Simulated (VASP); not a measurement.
Set up this calculation in VASP 6.6.1, as the native input.

* Task: single point
* Functional: LDA
* Potentials or basis: VASP PAW LDA potentials, release 64 (Ba_sv, O, Ti_sv)
* Cutoff: 600 eV
* k mesh: 4 × 4 × 4
* Occupations: gaussian, width 0.1 eV
* Spin: no spin polarisation
* Dipole correction: no
* Further INCAR settings: ALGO = Normal; EDIFF = 1e-06; NBANDS = 28

The structure of BaTiO3 lies in POSCAR:

```
BaTiO3
1.0
    3.9351221624      0.0000000000      0.0000000000
    0.0000000000      3.9351221624      0.0000000000
    0.0000000000      0.0000000000      3.9351221624
Ba O Ti
1 3 1
Direct
    0.0000000000      0.0000000000      0.0000000000
    0.5000000000      0.5000000000      0.0000000000
    0.0000000000      0.5000000000      0.5000000000
    0.5000000000      0.0000000000      0.5000000000
    0.5000000000      0.5000000000      0.5000000000
```

The input as run:

INCAR

```
ALGO     = Normal         # electronic algorithm
EDIFF    = 1E-6           # SCF threshold, eV
ENCUT    = 600            # plane-wave cutoff, eV
GGA      = CA             # functional
GGA_COMPAT= F            
ISIF     = 2              # what is computed and relaxed
ISMEAR   = 0              # smearing method
LASPH    = T              # aspherical terms in the spheres
LCHARG   = F              # write CHGCAR
LREAL    = F              # projectors in reciprocal space
LWAVE    = F              # write WAVECAR
NBANDS   = 28             # bands
NELM     = 120            # most SCF steps
PREC     = Accurate       # precision mode
SIGMA    = 0.1            # smearing width, eV
```

KPOINTS

```
k-points
0
Gamma
  4 4 4
```

Potentials or basis: VASP PAW LDA potentials, release 64 (Ba_sv, O, Ti_sv).

The run is started by

```console
$ cat potpaw_LDA.64/Ba_sv/POTCAR potpaw_LDA.64/O/POTCAR potpaw_LDA.64/Ti_sv/POTCAR > POTCAR
$ mpirun -np 1 vasp_std > vasp.out
```

Results of the run:

The pressure is 2.3 GPa and the band gap on the k mesh is 1.73 eV (least direct gap 1.82 eV).

Caveat: spin-orbit coupling is left out, which moves the levels of the heavy elements.

Wall time 16 s on 1 thread of Intel(R) Xeon(R) Processor (Emerald Rapids), on a shared host, peak memory 0.17 GiB.
